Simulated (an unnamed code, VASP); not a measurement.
**Mg2Te3O in VASP and in the unnamed code**

```
Mg Te O
1.0
    -2.98987    2.98987    4.35167
     2.98987   -2.98987    4.35167
     2.98987    2.98987   -4.35167
Mg Te O
2 3 1
Direct
  0.75000 0.25000 0.50000
  0.25000 0.75000 0.50000
  0.50000 0.50000 0.00000
  0.50000 0.00000 0.50000
  0.00000 0.50000 0.50000
  0.00000 0.00000 0.00000
```

Alike in both runs: task relaxation of cell and atoms; functional PBE; k mesh 4 × 4 × 4; occupations gaussian, width 0.1 eV; no spin polarisation.

|  | VASP | unnamed code |
| --- | --- | --- |
| version | VASP 6.6.1 | unnamed code |
| potentials or method | VASP PAW PBE potentials, release 64 (Mg, Te, O), cutoff 600 eV | scalar-relativistic, plane waves, PAW |
| valence electrons in the cell | 28 | 74 |

```tsv
	VASP	unnamed code	unnamed code less VASP
gap on the k mesh at the Fermi level, each at its own relaxed structure (eV)	none	none	-
relaxed volume (Å³/atom)	31.82	31.98	+0.165
relaxed cell length with the largest relative difference (Å)	6.900	6.920	+0.0199
```

A gap of «none» marks a metal or a gap that the smearing closes. VASP's potentials hold 28 valence electrons a cell and the unnamed code's 74, so a difference there can come from the potentials and not from the codes.

The k mesh is coarse, so the values compare programs but aren't converged. Neither program's run includes spin-orbit coupling. Noted on VASP's run: the volume moved by over 15 %.

Time and hardware:

|  | VASP | unnamed code |
| --- | --- | --- |
| wall time | not given | 130 s |
| run on | 1 core | 1 thread |
| processor | AMD EPYC 9R45 (Zen 5) | AMD EPYC (Zen 3) |
| launch command | `mpirun -np 1 vasp_std > vasp.out` | `dft run input.yaml --threads 1 --pin off --max-ram 2560MiB --backend cpu --events-out ev --progress --plain --runs-dir out` |

Each run was timed once on a shared host, so it is rough. The unnamed code's time covers its whole relaxation, of 11 steps. The unnamed code was a development build.
